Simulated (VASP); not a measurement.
# Ti4B (P6/mmm) in VASP: single point with PBE

Aim: the single point of Ti4B with PBE.

Everything below comes from runs of VASP 6.6.1. Logs are shortened: lines on timing, memory, paths and dates and some standing lists are left out, and cuts for length are marked.

## 1. The cell of the first run

It takes space group P6/mmm (No. 191, hexagonal). The conventional cell has a = 4.365 Å, b = 4.365 Å, c = 5.091 Å, α = 90.00°, β = 90.00°, γ = 120.00°. Within 3.3 Å of Ti (site symmetry -6m2) lie 5 Ti at 2.52 to 2.55 Å. Ti (site symmetry -6m2) has 5 Ti at 2.52 to 2.55 Å and 3 B at 2.52 Å within 3.3 Å. Within 3.3 Å of B (site symmetry 6/mmm) lie 6 Ti at 2.52 Å.

The cell was generated, and may not be a known phase.

## 2. Single point, PBE

INCAR

```
  PREC = Accurate
  ENCUT = 640
  EDIFF = 1E-6
  ISMEAR = 0
  SIGMA = 0.1
  LREAL = False
  LASPH = True
  NELM = 300
  ALGO = All
  ISIF = 2
  LWAVE = False
  LCHARG = False
  GGA = PE
  NBANDS = 34
  GGA_COMPAT = False
  ISEARCH = 1
  KPAR = 4
```

KPOINTS

```
Automatic mesh
0
Gamma
  6 6 4
```

POSCAR

```
Ti4B
1.0
    4.3649197472      0.0000000000      0.0000000000
   -2.1824598736      3.7801313865      0.0000000000
    0.0000000000      0.0000000000      5.0913176973
Ti B
4 1
Direct
    0.3333333333      0.6666666667      0.0000000000
    0.6666666667      0.3333333333      0.0000000000
    0.3333333333      0.6666666667      0.5000000000
    0.6666666667      0.3333333333      0.5000000000
    0.0000000000      0.0000000000      0.5000000000
```

Potentials or basis: VASP PAW PBE potentials, release 64 (Ti_sv, B).

On the command line:

```
cat potpaw_PBE.64/Ti_sv/POTCAR potpaw_PBE.64/B/POTCAR > POTCAR
mpirun -np 4 vasp_std > vasp.out
```

OUTCAR:

```text
PREC = Accurate
   ENCUT = 640
   EDIFF = 1E-6
   ISMEAR = 0
   LREAL = False
   LASPH = True
   NELM = 300
   ISIF = 2
   GGA = PE

 ion  position               nearest neighbor table
   1  0.333  0.667  0.000-   2 2.52   2 2.52   2 2.52   3 2.55   3 2.55
   2  0.667  0.333  0.000-   1 2.52   1 2.52   1 2.52   4 2.55   4 2.55
   3  0.333  0.667  0.500-   4 2.52   5 2.52   4 2.52   5 2.52   5 2.52   4 2.52   1 2.55   1 2.55

   4  0.667  0.333  0.500-   3 2.52   5 2.52   3 2.52   5 2.52   5 2.52   3 2.52   2 2.55   2 2.55

   5  0.000  0.000  0.500-   3 2.52   4 2.52   3 2.52   4 2.52   4 2.52   3 2.52

  LATTYP: Found a hexagonal cell.
 ALAT       =     4.3649197472
 C/A-ratio  =     1.1664172521

  Lattice vectors:

 A1 = (   4.3649197472,   0.0000000000,   0.0000000000)
 A2 = (  -2.1824598736,   3.7801313865,   0.0000000000)
 A3 = (   0.0000000000,   0.0000000000,   5.0913176973)

Analysis of symmetry for initial positions (statically):
=====================================================================
 Subroutine PRICEL returns:
 Original cell was already a primitive cell.

 Routine SETGRP: Setting up the symmetry group for a
 hexagonal supercell.

 Subroutine GETGRP returns: Found 24 space group operations
 (whereof 24 operations were pure point group operations)
 out of a pool of 24 trial point group operations.

The static configuration has the point symmetry D_6h.

Analysis of symmetry for dynamics (positions and initial velocities):
=====================================================================
 Subroutine PRICEL returns:
 Original cell was already a primitive cell.

 Routine SETGRP: Setting up the symmetry group for a
 hexagonal supercell.

 Subroutine GETGRP returns: Found 24 space group operations
 (whereof 24 operations were pure point group operations)
 out of a pool of 24 trial point group operations.

The dynamic configuration has the point symmetry D_6h.

 Subroutine INISYM returns: Found 24 space group operations
 (whereof 24 operations are pure point group operations),
 and found     1 'primitive' translations

----------------------------------------------------------------------------------------

                                     Primitive cell

  volume of cell :      84.0066

  direct lattice vectors                    reciprocal lattice vectors
     4.364919747  0.000000000  0.000000000     0.229099287  0.132270535  0.000000000
    -2.182459874  3.780131386  0.000000000     0.000000000  0.264541070  0.000000000
     0.000000000  0.000000000  5.091317697     0.000000000  0.000000000  0.196412807

  length of vectors
     4.364919747  4.364919747  5.091317697     0.264541070  0.264541070  0.196412807

  position of ions in fractional coordinates (direct lattice)
     0.333333333  0.666666667  0.000000000
     0.666666667  0.333333333  0.000000000
     0.333333333  0.666666667  0.500000000
     0.666666667  0.333333333  0.500000000
     0.000000000  0.000000000  0.500000000

  ion indices of the primitive-cell ions
   primitive index   ion index
                 1           1
                 2           2
                 3           3
                 4           4
                 5           5

----------------------------------------------------------------------------------------

 KPOINTS: Automatic mesh

Automatic generation of k-mesh.
 Grid dimensions read from file:
 generate k-points for:    6    6    4

 Generating k-lattice:

  Cartesian coordinates                     Fractional coordinates (reciprocal lattice)
     0.038183214  0.022045089  0.000000000     0.166666667  0.000000000  0.000000000
     0.000000000  0.044090178  0.000000000     0.000000000  0.166666667  0.000000000
     0.000000000  0.000000000  0.049103202     0.000000000  0.000000000  0.250000000

  Length of vectors
     0.044090178  0.044090178  0.049103202

  Shift w.r.t. Gamma in fractional coordinates (k-lattice)
     0.000000000  0.000000000  0.000000000

 Subroutine IBZKPT returns following result:
 ===========================================

 Found     21 irreducible k-points:

 Following reciprocal coordinates:
            Coordinates               Weight
  0.000000  0.000000  0.000000      1.000000
  0.166667  0.000000  0.000000      6.000000
  0.333333  0.000000  0.000000      6.000000
  0.500000  0.000000  0.000000      3.000000
  0.166667  0.166667  0.000000      6.000000
  0.333333  0.166667  0.000000     12.000000
[... 13 lines left out ...]
  0.333333  0.166667  0.500000     12.000000
  0.333333  0.333333  0.500000      2.000000
   k-points           NKPTS =     21   k-points in BZ     NKDIM =     21   number of bands    NBANDS=     34
   number of dos      NEDOS =    301   number of ions     NIONS =      5
   total plane-waves  NPLWV =  54432
   dimension x,y,z NGX =    36 NGY =   36 NGZ =   42
   dimension x,y,z NGXF=    72 NGYF=   72 NGZF=   84
   ions per type =               4   1
   NGX,Y,Z   is equivalent  to a cutoff of  13.71, 13.71, 13.71 a.u.
   NGXF,Y,Z  is equivalent  to a cutoff of  27.42, 27.42, 27.43 a.u.
 SYSTEM =  unknown system
   PREC   = accura    normal or accurate (medium, high low for compatibility)
   ISTART =      0    job   : 0-new  1-cont  2-samecut
   ICHARG =      2    charge: 1-file 2-atom 10-const
   ISPIN  =      1    spin polarized calculation?
   LNONCOLLINEAR =      F non collinear calculations
   LSORBIT =      F    spin-orbit coupling
   LASPH  =      T    aspherical Exc in radial PAW
   ENCUT  =  640.0 eV  47.04 Ry    6.86 a.u.   9.00  9.00 10.50*2*pi/ulx,y,z
   NELM   =    300;   NELMIN=  2; NELMDL= -5     # of ELM steps
   EDIFF  = 0.1E-05   stopping-criterion for ELM
   LREAL  =      F    real-space projection
   EDIFFG = 0.1E-04   stopping-criterion for IOM
   NSW    =      0    number of steps for IOM
   IBRION =     -1    ionic relax: 0-MD 1-quasi-New 2-CG
   NFREE  =      0    steps in history (QN), initial steepest desc. (CG)
   ISIF   =      2    stress and relaxation
   ISYM   =      2    0-nonsym 1-usesym 2-fastsym
   POTIM  = 0.5000    time-step for ionic-motion
   TEBEG  =    0.0;   TEEND  =   0.0 temperature during run
   PSTRESS=    0.0 pullay stress
   NELECT =      51.0000    total number of electrons
   NUPDOWN=      -1.0000    fix difference up-down
   EMIN   =  10.00;   EMAX   =-10.00  energy-range for DOS
   EFERMI =   0.00;   METHOD = LEGACY
   ISMEAR =     0;   SIGMA  =   0.10  broadening in eV -4-tet -1-fermi 0-gaus
   EFERMI_NEDOS =   21; number of points for ismear=-14 and -15
   IALGO  =     58    algorithm
   IMIX   =      4    mixing-type and parameters
     AMIX     =   0.40;   BMIX     =  1.00
     AMIX_MAG =   1.60;   BMIX_MAG =  1.00
  volume/ion in A,a.u.               =      16.80       113.38
  Fermi-wavevector in a.u.,A,eV,Ry     =   1.386204  2.619545 26.144427  1.921561
  Thomas-Fermi vector in A             =   2.510542
   LORBIT       =      0    0 simple, 1 ext, 2 COOP (PROOUT), +10 PAW based schemes
   GGA     = PE    functional components
   LHFCALC =     F    Hartree Fock is set to
   AEXX    =    0.0000 exact exchange contribution
   IVDW    =     0    specifies the selected vdW correction
   LEPSILON=     F    determine dielectric tensor
   LRPA    =     F    only Hartree local field effects (RPA)
 non-spin polarized calculation
 Gauss-broadening in eV      SIGMA  =   0.10
  energy-cutoff  :      640.00
  volume of cell :       84.01
 maximum number of plane-waves:      3111
 NGX is ok and might be reduce to    36

 number of electron      51.0000004 magnetization

 Free energy of the ion-electron system (eV)
  ---------------------------------------------------
  ext. energy  EPLUGINS =         0.00000000
  ---------------------------------------------------
  free energy    TOTEN  =       -33.10123446 eV

  energy without entropy =      -33.05652466  energy(sigma->0) =      -33.07887956

 E-fermi :   6.7522     XC(G=0): -10.9481

 val. band max:        6.7366309032   @ k =   0.1667   0.0000   0.2500
 cond. band min:       6.7537820378   @ k =   0.5000   0.0000   0.0000
 fundamental gap:      0.0171511345
 Fermi energy:         6.7521933356

 k-point     1 :       0.0000    0.0000    0.0000
  band No.  band energies     occupation
      1     -49.8123      2.00000
      2     -49.5762      2.00000
      3     -49.5167      2.00000
      4     -49.2907      2.00000
      5     -26.5269      2.00000
      6     -26.3775      2.00000
[... 26 lines left out ...]
     33       8.3489      0.00000
     34       9.5315      0.00000

 k-point     2 :       0.1667    0.0000    0.0000
  band No.  band energies     occupation
      1     -49.7952      2.00000
      2     -49.5597      2.00000
      3     -49.5345      2.00000
      4     -49.3079      2.00000
      5     -26.5102      2.00000
      6     -26.3971      2.00000
[... 26 lines left out ...]
     33       8.8131      0.00000
     34       9.4805      0.00000

 k-point     3 :       0.3333    0.0000    0.0000
  band No.  band energies     occupation
      1     -49.7509      2.00000
      2     -49.5803      2.00000
      3     -49.5169      2.00000
      4     -49.3521      2.00000
      5     -26.4673      2.00000
      6     -26.4336      2.00000
[... 26 lines left out ...]
     33       9.5236      0.00000
     34       9.7191      0.00000
[... 593 lines left out ...]
 k-point    20 :       0.3333    0.1667    0.5000
  band No.  band energies     occupation
      1     -49.6761      2.00000
      2     -49.5793      2.00000
      3     -49.5233      2.00000
      4     -49.4263      2.00000
      5     -26.4287      2.00000
      6     -26.2888      2.00000
[... 26 lines left out ...]
     33       9.0755      0.00000
     34       9.3899      0.00000

 k-point    21 :       0.3333    0.3333    0.5000
  band No.  band energies     occupation
      1     -49.6279      2.00000
      2     -49.6279      2.00000
      3     -49.4750      2.00000
      4     -49.4750      2.00000
      5     -26.4498      2.00000
      6     -26.3120      2.00000
[... 26 lines left out ...]
     33       8.8186      0.00000
     34       9.4354      0.00000

------------------------ aborting loop because EDIFF is reached ----------------------------------------

  FORCE on cell =-STRESS in cart. coord.  units (eV):
  Direction    XX          YY          ZZ          XY          YZ          ZX
  --------------------------------------------------------------------------------------
  -------------------------------------------------------------------------------------
  Total        0.0422350      0.0422350     -0.1708487      0.0000000     -0.0000000      0.0000000
  in kB        0.8055075      0.8055075     -3.2584333      0.0000000     -0.0000000      0.0000000
  external PRESSURE =      -0.5491394 kB  Pullay stress =       0.0000000 kB

 VOLUME and BASIS-vectors are now :
 -----------------------------------------------------------------------------
  energy-cutoff  :      640.00
  volume of cell :       84.01
      direct lattice vectors                 reciprocal lattice vectors
     4.364919747  0.000000000  0.000000000     0.229099287  0.132270535  0.000000000
    -2.182459874  3.780131386  0.000000000     0.000000000  0.264541070  0.000000000
     0.000000000  0.000000000  5.091317697     0.000000000  0.000000000  0.196412807

 POSITION                                       TOTAL-FORCE (eV/Angst)
 -----------------------------------------------------------------------------------
     -0.00000      2.52009      0.00000        -0.000000      0.000000      0.000000
      2.18246      1.26004      0.00000         0.000000      0.000000      0.000000
     -0.00000      2.52009      2.54566         0.000000      0.000000      0.000000
      2.18246      1.26004      2.54566        -0.000000      0.000000      0.000000
      0.00000      0.00000      2.54566        -0.000000      0.000000      0.000000
 -----------------------------------------------------------------------------------
    total drift:                                0.000000      0.000000      0.000000

  FREE ENERGIE OF THE ION-ELECTRON SYSTEM (eV)
  ---------------------------------------------------
  free  energy   TOTEN  =       -33.1012344581 eV

  energy  without entropy=      -33.0565222517  energy(sigma->0) =      -33.07887835
```

Run time: 95 s. Hardware: 4 MPI ranks of Intel Xeon Platinum 8375C at 2.90GHz (Ice Lake), shared host; peak memory 0.31 GiB.

Results:

| Item | Value |
| --- | --- |
| Free energy | -33.1012 eV |
| Pressure | -0.1 GPa |
| Band gap on the k mesh | zero (an odd number of electrons rules out a gap without spin polarisation) |

Stress tensor (GPa, compression positive):
```
 0.08  0.00  0.00
 0.00  0.08  0.00
 0.00  0.00 -0.33
```

Levels at points of the mesh, in eV from the Fermi level:
```tsv
k point	band 22	band 23	band 24	band 25	band 26	band 27	band 28	band 29
(0.00, 0.00, 0.00)	-1.41	-1.19	-0.89	-0.21	0.47	0.47	1.09	1.09
(0.50, 0.00, 0.00)	-1.30	-1.04	-0.61	-0.24	-0.11	0.00	0.16	1.07
(0.00, 0.00, 0.50)	-0.32	-0.26	-0.26	-0.12	-0.08	0.46	0.46	1.53
(0.50, 0.00, 0.50)	-0.86	-0.69	-0.66	-0.50	0.03	0.39	0.57	0.67
```
